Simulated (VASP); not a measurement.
Crystal: Ba3ZnO4.

```
CELL_PARAMETERS angstrom
5.38931 0.00000 0.00000
0.00000 5.38931 0.00000
0.00000 0.00000 5.38931
ATOMIC_POSITIONS crystal
Ba 0.00000 0.50000 0.50000
Ba 0.50000 0.00000 0.50000
Ba 0.50000 0.50000 0.00000
Zn 0.00000 0.00000 0.00000
O 0.50000 0.00000 0.00000
O 0.50000 0.50000 0.50000
O 0.00000 0.00000 0.50000
O 0.00000 0.50000 0.00000
```

The cell was generated, and may not be a known phase.

* Program: VASP 6.6.1
* Task: relaxation of cell and atoms
* Functional: PBE
* Potentials or basis: VASP PAW PBE potentials, release 64 (Ba_sv, Zn, O)
* Cutoff: 600 eV
* k mesh: 8 × 8 × 8
* Occupations: gaussian, width 0.1 eV
* Spin: no spin polarisation

At the start: pressure 1.8 GPa; volume 19.57 Å³/atom.

**Question.** Where does the relaxation end?

**Answer.** Over 3 steps the energy falls by 2.6 meV/atom and the volume is 20.04 Å³/atom (+2.4 %); space group Pm-3m (No. 221, to 0.1 Å) before and after.

The path:
```tsv
step	energy change (eV)	largest force (eV/Å)	pressure (GPa)	volume (Å³)
1	0.0000	0.0000	1.78	156.53
2	-0.0188	0.0000	-0.50	161.51
3	-0.0206	0.0000	0.00	160.33
```

Final structure:
```cif
data_structure
_symmetry_space_group_name_H-M 'P 1'
_symmetry_Int_Tables_number 1
_cell_length_a 5.4326
_cell_length_b 5.4326
_cell_length_c 5.4326
_cell_angle_alpha 90.000
_cell_angle_beta 90.000
_cell_angle_gamma 90.000
_cell_volume 160.33
loop_
_atom_site_label
_atom_site_type_symbol
_atom_site_fract_x
_atom_site_fract_y
_atom_site_fract_z
_atom_site_occupancy
Ba1 Ba 0.00000 0.50000 0.50000 1
Ba2 Ba 0.50000 0.00000 0.50000 1
Ba3 Ba 0.50000 0.50000 0.00000 1
Zn1 Zn 0.00000 0.00000 0.00000 1
O1 O 0.50000 0.00000 0.00000 1
O2 O 0.50000 0.50000 0.50000 1
O3 O 0.00000 0.00000 0.50000 1
O4 O 0.00000 0.50000 0.00000 1
```

Run time: the PBE cell relaxation behind this (8 atoms in its input) took 7.7 min (wall time) on one MPI rank of Intel Xeon 6975P-C (Granite Rapids). Launch command: `mpirun -np 1 vasp_std > vasp.out`. The host was shared with other jobs, which can slow a run.
